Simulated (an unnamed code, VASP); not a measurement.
One calculation of P, two programs

```
P
1.0
    -1.94879    1.94879    1.03056
     1.94879   -1.94879    1.03056
     1.94879    1.94879   -1.03056
P
2
Direct
  0.62500 0.87500 0.75000
  0.37500 0.12500 0.25000
```

Change from the starting cell: volume scaled by 0.52, LAPW.

Alike in both runs: task single point; functional PBE; k mesh 18 × 18 × 18; occupations fermi-dirac, width 0.1 eV; no spin polarisation.

```csv
,VASP,unnamed code
version,VASP 6.6.1,unnamed code
potentials or method,"VASP PAW PBE potentials, release 64 (P), cutoff 520 eV","all-electron LAPW, scalar-relativistic"
```

|  | VASP | unnamed code | unnamed code less VASP |
| --- | --- | --- | --- |
| pressure (GPa) | 216.6 | 219.9 | +3.32 |
| traceless stress, the component that is largest in VASP (GPa) | -0.07 | 0.11 | +0.180 |

Both programs put the cell under a high pressure, so it lies far from rest at this level. The unnamed code ran all-electron here, and VASP with PAW potentials.

Noted on VASP's run: the cell as given lies far from equilibrium.

Cost of the runs:

- unnamed code: 21 s of wall time on 1 thread of an Intel Xeon 6975P-C (Granite Rapids), started by `dft run input.yaml --threads 1 --pin off --max-ram 2048MiB --backend cpu --events-out ev --progress --plain --runs-dir out`.

Each time is that of a single run on a shared host, so it is rough. A time includes anything else that the run computed. The unnamed code was a development build. These times show the scale of the cost.
